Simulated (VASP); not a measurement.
# SnTe (Fm-3m) in VASP: single point with PBE

Aim: the single point of SnTe with PBE.

Everything below comes from runs of VASP 6.6.1. Logs are shortened: lines on timing, memory, paths and dates and some standing lists are left out, and cuts for length are marked.

**1. The cell of the first run**

Symmetry: Fm-3m, No. 225, cubic system. The conventional cell has a = 6.302 Å, b = 6.302 Å, c = 6.302 Å, α = 90.00°, β = 90.00°, γ = 90.00°. Within 4.1 Å of Sn (site symmetry m-3m) lie 6 Te at 3.15 Å. Within 4.1 Å of Te (site symmetry m-3m) lie 6 Sn at 3.15 Å.

**2. Single point, PBE**

Input file INCAR:

```
SYSTEM = SnTe
  ALGO = Normal
  EDIFF = 1E-6
  ENCUT = 500
  GGA = PE
  GGA_COMPAT = .False.
  ISIF = 2
  ISMEAR = 0
  LASPH = .True.
  LCHARG = .False.
  LREAL = .False.
  LWAVE = .False.
  NBANDS = 17
  NELM = 120
  PREC = Accurate
  SIGMA = 0.01
```

Input file KPOINTS:

```
k-points
0
Gamma
  10 10 10
  0 0 0
```

Input file POSCAR:

```
SnTe
1.0
    0.0000000000      3.1508500000      3.1508500000
    3.1508500000      0.0000000000      3.1508500000
    3.1508500000      3.1508500000      0.0000000000
Sn Te
1 1
Direct
    0.0000000000      0.0000000000      0.0000000000
    0.5000000000      0.5000000000      0.5000000000
```

Potentials or basis: VASP PAW PBE potentials, release 64 (Sn_d, Te).

Launch:

```
$ cat potpaw_PBE.64/Sn_d/POTCAR potpaw_PBE.64/Te/POTCAR > POTCAR
$ mpirun -np 1 vasp_std > vasp.out
```

OUTCAR:

```text
SYSTEM = SnTe
   EDIFF = 1E-6
   ENCUT = 500
   GGA = PE
   ISIF = 2
   ISMEAR = 0
   LASPH = .True.
   LREAL = .False.
   NELM = 120
   PREC = Accurate

 ion  position               nearest neighbor table
   1  0.000  0.000  0.000-   2 3.15   2 3.15   2 3.15   2 3.15   2 3.15   2 3.15
   2  0.500  0.500  0.500-   1 3.15   1 3.15   1 3.15   1 3.15   1 3.15   1 3.15

  LATTYP: Found a face centered cubic cell.
 ALAT       =     6.3017000000

  Lattice vectors:

 A1 = (   0.0000000000,   3.1508500000,   3.1508500000)
 A2 = (   3.1508500000,   0.0000000000,   3.1508500000)
 A3 = (   3.1508500000,   3.1508500000,   0.0000000000)

Analysis of symmetry for initial positions (statically):
=====================================================================
 Subroutine PRICEL returns:
 Original cell was already a primitive cell.

 Routine SETGRP: Setting up the symmetry group for a
 face centered cubic supercell.

 Subroutine GETGRP returns: Found 48 space group operations
 (whereof 48 operations were pure point group operations)
 out of a pool of 48 trial point group operations.

The static configuration has the point symmetry O_h .

Analysis of symmetry for dynamics (positions and initial velocities):
=====================================================================
 Subroutine PRICEL returns:
 Original cell was already a primitive cell.

 Routine SETGRP: Setting up the symmetry group for a
 face centered cubic supercell.

 Subroutine GETGRP returns: Found 48 space group operations
 (whereof 48 operations were pure point group operations)
 out of a pool of 48 trial point group operations.

The dynamic configuration has the point symmetry O_h .

 Subroutine INISYM returns: Found 48 space group operations
 (whereof 48 operations are pure point group operations),
 and found     1 'primitive' translations

----------------------------------------------------------------------------------------

                                     Primitive cell

  volume of cell :      62.5624

  direct lattice vectors                    reciprocal lattice vectors
     0.000000000  3.150850000  3.150850000    -0.158687338  0.158687338  0.158687338
     3.150850000  0.000000000  3.150850000     0.158687338 -0.158687338  0.158687338
     3.150850000  3.150850000  0.000000000     0.158687338  0.158687338 -0.158687338

  length of vectors
     4.455974803  4.455974803  4.455974803     0.274854533  0.274854533  0.274854533

  position of ions in fractional coordinates (direct lattice)
     0.000000000  0.000000000  0.000000000
     0.500000000  0.500000000  0.500000000

  ion indices of the primitive-cell ions
   primitive index   ion index
                 1           1
                 2           2

----------------------------------------------------------------------------------------

 KPOINTS: k-points

Automatic generation of k-mesh.
 Grid dimensions read from file:
 generate k-points for:   10   10   10

 Generating k-lattice:

  Cartesian coordinates                     Fractional coordinates (reciprocal lattice)
    -0.015868734  0.015868734  0.015868734     0.100000000  0.000000000  0.000000000
     0.015868734 -0.015868734  0.015868734     0.000000000  0.100000000  0.000000000
     0.015868734  0.015868734 -0.015868734     0.000000000  0.000000000  0.100000000

  Length of vectors
     0.027485453  0.027485453  0.027485453

  Shift w.r.t. Gamma in fractional coordinates (k-lattice)
     0.000000000  0.000000000  0.000000000

 Subroutine IBZKPT returns following result:
 ===========================================

 Found     47 irreducible k-points:

 Following reciprocal coordinates:
            Coordinates               Weight
  0.000000  0.000000  0.000000      1.000000
  0.100000  0.000000  0.000000      8.000000
  0.200000  0.000000  0.000000      8.000000
  0.300000  0.000000  0.000000      8.000000
  0.400000  0.000000  0.000000      8.000000
  0.500000  0.000000  0.000000      4.000000
[... 16 lines left out ...]
  0.300000  0.300000  0.000000      6.000000
  0.400000  0.300000  0.000000     24.000000
 [... further k-points ...]
   k-points           NKPTS =     47   k-points in BZ     NKDIM =     47   number of bands    NBANDS=     17
   number of dos      NEDOS =    301   number of ions     NIONS =      2
   total plane-waves  NPLWV =  32768
   dimension x,y,z NGX =    32 NGY =   32 NGZ =   32
   dimension x,y,z NGXF=    64 NGYF=   64 NGZF=   64
   ions per type =               1   1
   NGX,Y,Z   is equivalent  to a cutoff of  11.94, 11.94, 11.94 a.u.
   NGXF,Y,Z  is equivalent  to a cutoff of  23.88, 23.88, 23.88 a.u.
 SYSTEM =  SnTe
   PREC   = accura    normal or accurate (medium, high low for compatibility)
   ISTART =      0    job   : 0-new  1-cont  2-samecut
   ICHARG =      2    charge: 1-file 2-atom 10-const
   ISPIN  =      1    spin polarized calculation?
   LNONCOLLINEAR =      F non collinear calculations
   LSORBIT =      F    spin-orbit coupling
   LASPH  =      T    aspherical Exc in radial PAW
   ENCUT  =  500.0 eV  36.75 Ry    6.06 a.u.   8.12  8.12  8.12*2*pi/ulx,y,z
   NELM   =    120;   NELMIN=  2; NELMDL= -5     # of ELM steps
   EDIFF  = 0.1E-05   stopping-criterion for ELM
   LREAL  =      F    real-space projection
   EDIFFG = 0.1E-04   stopping-criterion for IOM
   NSW    =      0    number of steps for IOM
   IBRION =     -1    ionic relax: 0-MD 1-quasi-New 2-CG
   NFREE  =      0    steps in history (QN), initial steepest desc. (CG)
   ISIF   =      2    stress and relaxation
   ISYM   =      2    0-nonsym 1-usesym 2-fastsym
   POTIM  = 0.5000    time-step for ionic-motion
   TEBEG  =    0.0;   TEEND  =   0.0 temperature during run
   PSTRESS=    0.0 pullay stress
   NELECT =      20.0000    total number of electrons
   NUPDOWN=      -1.0000    fix difference up-down
   EMIN   =  10.00;   EMAX   =-10.00  energy-range for DOS
   EFERMI =   0.00;   METHOD = LEGACY
   ISMEAR =     0;   SIGMA  =   0.01  broadening in eV -4-tet -1-fermi 0-gaus
   EFERMI_NEDOS =   21; number of points for ismear=-14 and -15
   IALGO  =     38    algorithm
   IMIX   =      4    mixing-type and parameters
     AMIX     =   0.40;   BMIX     =  1.00
     AMIX_MAG =   1.60;   BMIX_MAG =  1.00
  volume/ion in A,a.u.               =      31.28       211.10
  Fermi-wavevector in a.u.,A,eV,Ry     =   1.119387  2.115336 17.048485  1.253028
  Thomas-Fermi vector in A             =   2.256026
   LORBIT       =      0    0 simple, 1 ext, 2 COOP (PROOUT), +10 PAW based schemes
   GGA     = PE    functional components
   LHFCALC =     F    Hartree Fock is set to
   AEXX    =    0.0000 exact exchange contribution
   IVDW    =     0    specifies the selected vdW correction
   LEPSILON=     F    determine dielectric tensor
   LRPA    =     F    only Hartree local field effects (RPA)
 non-spin polarized calculation
 Gauss-broadening in eV      SIGMA  =   0.01
  energy-cutoff  :      500.00
  volume of cell :       62.56
 maximum number of plane-waves:      1639
   NGX = 17   NGY = 17   NGZ = 17

 number of electron      20.0000011 magnetization

 Free energy of the ion-electron system (eV)
  ---------------------------------------------------
  ext. energy  EPLUGINS =         0.00000000
  ---------------------------------------------------
  free energy    TOTEN  =        -7.54252589 eV

  energy without entropy =       -7.54252589  energy(sigma->0) =       -7.54252589

 E-fermi :   7.0228     XC(G=0):  -9.4944

 val. band max:        6.9705503947   @ k =   0.5000   0.0000   0.0000
 cond. band min:       7.0661391861   @ k =   0.5000   0.0000   0.0000
 fundamental gap:      0.0955887913
 Fermi energy:         7.0227667290

 k-point     1 :       0.0000    0.0000    0.0000
  band No.  band energies     occupation
      1     -14.9444      2.00000
      2     -14.9444      2.00000
      3     -14.9386      2.00000
      4     -14.9386      2.00000
      5     -14.9386      2.00000
      6      -5.8466      2.00000
[... 9 lines left out ...]
     16      11.7080      0.00000
     17      13.7907      0.00000

 k-point     2 :       0.1000    0.0000    0.0000
  band No.  band energies     occupation
      1     -14.9447      2.00000
      2     -14.9447      2.00000
      3     -14.9384      2.00000
      4     -14.9380      2.00000
      5     -14.9380      2.00000
      6      -5.7620      2.00000
[... 9 lines left out ...]
     16      11.9175      0.00000
     17      14.4785      0.00000

 k-point     3 :       0.2000    0.0000    0.0000
  band No.  band energies     occupation
      1     -14.9459      2.00000
      2     -14.9459      2.00000
      3     -14.9380      2.00000
      4     -14.9364      2.00000
      5     -14.9364      2.00000
      6      -5.5173      2.00000
[... 9 lines left out ...]
     16      12.4995      0.00000
     17      15.8999      0.00000

 k-point     4 :       0.3000    0.0000    0.0000
  band No.  band energies     occupation
      1     -14.9476      2.00000
      2     -14.9476      2.00000
      3     -14.9375      2.00000
      4     -14.9342      2.00000
      5     -14.9342      2.00000
      6      -5.1490      2.00000
[... 9 lines left out ...]
     16      13.4156      0.00000
     17      17.6710      0.00000

 k-point     5 :       0.4000    0.0000    0.0000
  band No.  band energies     occupation
      1     -14.9490      2.00000
      2     -14.9490      2.00000
      3     -14.9371      2.00000
      4     -14.9323      2.00000
      5     -14.9323      2.00000
      6      -4.7565      2.00000
[... 9 lines left out ...]
     16      14.6207      0.00000
     17      16.9342      0.00000

 k-point     6 :       0.5000    0.0000    0.0000
  band No.  band energies     occupation
      1     -14.9496      2.00000
      2     -14.9496      2.00000
      3     -14.9370      2.00000
      4     -14.9316      2.00000
      5     -14.9316      2.00000
      6      -4.5650      2.00000
[... 9 lines left out ...]
     16      15.7980      0.00000
     17      15.7980      0.00000

 k-point     7 :       0.1000    0.1000    0.0000
  band No.  band energies     occupation
      1     -14.9457      2.00000
      2     -14.9439      2.00000
      3     -14.9389      2.00000
      4     -14.9376      2.00000
      5     -14.9376      2.00000
      6      -5.7339      2.00000
[... 9 lines left out ...]
     16      12.2799      0.00000
     17      13.9231      0.00000

 k-point     8 :       0.2000    0.1000    0.0000
  band No.  band energies     occupation
      1     -14.9474      2.00000
      2     -14.9441      2.00000
      3     -14.9389      2.00000
      4     -14.9364      2.00000
      5     -14.9361      2.00000
      6      -5.5430      2.00000
[... 9 lines left out ...]
     16      12.9261      0.00000
     17      14.6969      0.00000
[... 203 lines left out ...]
      1     -14.9534      2.00000
      2     -14.9459      2.00000
      3     -14.9372      2.00000
      4     -14.9323      2.00000
      5     -14.9305      2.00000
      6      -4.4807      2.00000
[... 9 lines left out ...]
     16      15.9605      0.00000
     17      16.6388      0.00000

 k-point    20 :      -0.4000    0.2000    0.0000
  band No.  band energies     occupation
      1     -14.9521      2.00000
      2     -14.9474      2.00000
      3     -14.9357      2.00000
      4     -14.9329      2.00000
      5     -14.9312      2.00000
      6      -4.4250      2.00000
[... 9 lines left out ...]
     16      14.5802      0.00000
     17      17.4250      0.00000

 k-point    21 :      -0.3000    0.2000    0.0000
  band No.  band energies     occupation
      1     -14.9498      2.00000
      2     -14.9482      2.00000
      3     -14.9358      2.00000
      4     -14.9331      2.00000
      5     -14.9329      2.00000
      6      -4.6715      2.00000
[... 9 lines left out ...]
     16      14.9849      0.00000
     17      16.2899      0.00000

 k-point    22 :      -0.2000    0.2000    0.0000
  band No.  band energies     occupation
      1     -14.9482      2.00000
      2     -14.9475      2.00000
      3     -14.9370      2.00000
      4     -14.9347      2.00000
      5     -14.9334      2.00000
      6      -5.0300      2.00000
[... 9 lines left out ...]
     16      15.0532      0.00000
     17      15.4662      0.00000

 k-point    23 :       0.3000    0.3000    0.0000
  band No.  band energies     occupation
      1     -14.9551      2.00000
      2     -14.9413      2.00000
      3     -14.9411      2.00000
      4     -14.9316      2.00000
      5     -14.9316      2.00000
      6      -4.9389      2.00000
[... 9 lines left out ...]
     16      15.5223      0.00000
     17      15.5361      0.00000

 k-point    24 :       0.4000    0.3000    0.0000
  band No.  band energies     occupation
      1     -14.9571      2.00000
      2     -14.9414      2.00000
      3     -14.9410      2.00000
      4     -14.9304      2.00000
      5     -14.9301      2.00000
      6      -4.6567      2.00000
[... 9 lines left out ...]
     16      16.2015      0.00000
     17      16.6061      0.00000

 [... further k-points ...]

------------------------ aborting loop because EDIFF is reached ----------------------------------------

  FORCE on cell =-STRESS in cart. coord.  units (eV):
  Direction    XX          YY          ZZ          XY          YZ          ZX
  --------------------------------------------------------------------------------------
  -------------------------------------------------------------------------------------
  Total        0.8648551      0.8648551      0.8648551      0.0000000     -0.0000000      0.0000000
  in kB       22.1483181     22.1483181     22.1483181      0.0000000     -0.0000000      0.0000000
  external PRESSURE =      22.1483181 kB  Pullay stress =       0.0000000 kB

 VOLUME and BASIS-vectors are now :
 -----------------------------------------------------------------------------
  energy-cutoff  :      500.00
  volume of cell :       62.56
      direct lattice vectors                 reciprocal lattice vectors
     0.000000000  3.150850000  3.150850000    -0.158687338  0.158687338  0.158687338
     3.150850000  0.000000000  3.150850000     0.158687338 -0.158687338  0.158687338
     3.150850000  3.150850000  0.000000000     0.158687338  0.158687338 -0.158687338

 POSITION                                       TOTAL-FORCE (eV/Angst)
 -----------------------------------------------------------------------------------
      0.00000      0.00000      0.00000         0.000000      0.000000      0.000000
      3.15085      3.15085      3.15085        -0.000000     -0.000000     -0.000000
 -----------------------------------------------------------------------------------
    total drift:                                0.000000     -0.000000     -0.000000

  FREE ENERGIE OF THE ION-ELECTRON SYSTEM (eV)
  ---------------------------------------------------
  free  energy   TOTEN  =        -7.5425258866 eV

  energy  without entropy=       -7.5425258866  energy(sigma->0) =       -7.54252589
```

Wall time 34 s (1 thread of Intel Xeon 8481C, shared host); peak memory 0.2 GiB.

Results:

```yaml
Free_energy: -7.5425 eV
Pressure: 2.2 GPa
Band_gap_on_the_k_mesh: 0.10 eV
```

Caveat: semilocal functionals underestimate gaps, and a narrow one can read as zero; spin-orbit coupling is left out, which moves the levels of the heavy elements. A k mesh can miss the band edges.
